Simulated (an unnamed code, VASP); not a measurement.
# Bi in VASP and in the unnamed code

The input INCAR:

```
SYSTEM = Bi
ALGO = Normal
EDIFF = 1E-6
EDIFFG = -0.005
ENCUT = 600
GGA = PE
IBRION = 2
ISIF = 3
ISMEAR = -1
LASPH = .TRUE.
LCHARG = .FALSE.
LREAL = .FALSE.
LWAVE = .FALSE.
NELM = 60
NSW = 60
PREC = Accurate
SIGMA = 0.05
```

File KPOINTS:

```
k-points
0
G
  11 11 11
  0 0 0
```

File POSCAR:

```
Bi
1.0
    2.2574032211     -1.3033123574      3.9880790240
    0.0000000000      2.6066247148      3.9880790240
   -2.2574032211     -1.3033123574      3.9880790240
Bi
2
Direct
    0.2320000000      0.2320000000      0.2320000000
   -0.2320000000     -0.2320000000     -0.2320000000
```

Input for the unnamed code:

```yaml
crystal:
  lattice:
    - [2.2574032211, -1.3033123574, 3.988079024]
    - [0.0, 2.6066247148, 3.988079024]
    - [-2.2574032211, -1.3033123574, 3.988079024]
  atoms:
    - { symbol: Bi, position: [0.232, 0.232, 0.232] }
    - { symbol: Bi, position: [-0.232, -0.232, -0.232] }
kpoints:
  mp_grid: { grid: [11, 11, 11] }
scf:
  occupations: { method: fermi_dirac, width: 0.05 }
hamiltonian:
  xc: pbe
  pseudopotentials: { kind: paw }
output:
  forces: true
  stress: true
relax:
  f_tol: 0.005
  max_steps: 40
  cell: {}
```

Alike in both runs: task relaxation of cell and atoms; functional PBE; k mesh 11 × 11 × 11; occupations fermi-dirac, width 0.05 eV; no spin polarisation.

```csv
,VASP,unnamed code
version,VASP 6.6.1,unnamed code
potentials or method,"VASP PAW PBE potentials, release 64 (Bi_d)","PAW with the unnamed code's default frozen-core files, scalar-relativistic"
plane-wave cutoff (eV),600,420
valence electrons in the cell,30,30
```

```tsv
	VASP	unnamed code	unnamed code less VASP
relaxed volume (Å³/atom)	36.83	36.87	+0.046
relaxed length of the cell vector where the two differ most in proportion (Å)	4.838	4.843	+0.0053
```

Neither program's run includes spin-orbit coupling.

How long it took:

- unnamed code: 66 s of wall time on 1 thread of an Arm Neoverse V2, started by `dft run input.yaml --threads 1 --pin off --max-ram 2048MiB --backend cpu --events-out ev --progress --plain --runs-dir out`.

Each run was timed once on a shared host, so it is rough. The unnamed code's time covers its whole relaxation, of 7 steps. The unnamed code was a development build. These times show the scale of the cost.
